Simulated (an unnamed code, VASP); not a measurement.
**One calculation of WS2, two programs**

File INCAR:

```
SYSTEM = WS2
PREC = Accurate ; ENCUT = 400
EDIFF = 1E-6 ; ISMEAR = 0
SIGMA = 0.04 ; LREAL = .False.
LASPH = .True. ; NELM = 120
ALGO = Normal ; ISIF = 2
LWAVE = .False. ; LCHARG = .True.
LDIPOL = .True. ; IDIPOL = 3
DIPOL = 0.5 0.5 0.647 ; GGA = CA
LELF = .True. ; LVHAR = .True.
LVACPOTAV = .True. ; NBANDS = 20
GGA_COMPAT = .False. ; NELMDL = -8
```

KPOINTS

```
Automatic mesh
0
Gamma
  12 12 1
  0 0 0
```

File POSCAR:

```
WS2
1.0
    3.1258082960      0.0000000000      0.0000000000
   -1.5629041480      2.7070293917      0.0000000000
    0.0000000000      0.0000000000     24.7679581040
S W
2 1
Direct
    0.6666666667      0.3333333333      0.5833223310
    0.6666666667      0.3333333333      0.7109007913
    0.0000000000      1.0000000000      0.6480510334
```

Input for the unnamed code:

```yaml
crystal:
  lattice:
    - [3.125808296, 0.0, 0.0]
    - [-1.562904148, 2.7070293917, 0.0]
    - [0.0, 0.0, 24.767958104]
  atoms:
    - { symbol: S, position: [0.6666666667, 0.3333333333, 0.583322331] }
    - { symbol: W, position: [0.0, 1.0, 0.6480510334] }
    - { symbol: S, position: [0.6666666667, 0.3333333333, 0.7109007913] }
basis:
  ecutwfc: 420
kpoints:
  mp_grid: { grid: [12, 12, 1] }
hamiltonian:
  xc: lda
  pseudopotentials: { kind: paw, paw: { folder: soft_1 } }
scf:
  occupations: { method: gaussian, width: 0.04 }
  n_extra_bands: 7
  max_iter: 160
output:
  forces: true
  eigenvalues: true
  write_density: true
  write_potential: true
  elf: true
  volumetric_format: npy
efield:
  axis: 3
  dipole_correction: true
```

Alike in both runs: task single point; functional LDA; k mesh 12 × 12 × 1; occupations gaussian, width 0.04 eV; no spin polarisation.

|  | VASP | unnamed code |
| --- | --- | --- |
| version | VASP 6.6.1 | unnamed code |
| potentials or method | VASP PAW LDA potentials, release 64 (S, W_sv), cutoff 400 eV | scalar-relativistic, plane waves, PAW |
| valence electrons in the cell | 26 | 26 |

VASP gave:

* gap on the k mesh at the Fermi level (eV): 1.94
* least direct gap on the mesh (eV): 2.05
* rms of the force components (eV/Å): 0.351

Problem. Which values does the unnamed code return?

Solution. gap on the k mesh at the Fermi level (eV): 1.94; least direct gap on the mesh (eV): 2.04; rms of the force components (eV/Å): 0.361.

LDA's correlation is that of Perdew and Zunger in VASP and of Perdew and Wang (1992) in the unnamed code. The unnamed code's warnings: xc potential rough in thin density.

Spin-orbit coupling is off throughout.

Cost of the runs:

|  | unnamed code | VASP |
| --- | --- | --- |
| wall time | 3.3 s | not given |
| run on | 2 threads | 1 core |
| processor | Intel Xeon 6975P-C (Granite Rapids) | Intel Xeon Platinum 8488C (Sapphire Rapids) |
| launch command | `dft run input.yaml --threads 2 --pin off --max-ram 5120MiB --backend cpu --events-out ev --progress --plain --runs-dir out` | `mpirun -np 1 vasp_std > vasp.out` |

Each run was timed once on a host shared with other jobs, which can slow it. A run may also have computed things that aren't shown. The unnamed code was a development build. These times show the scale of the cost.
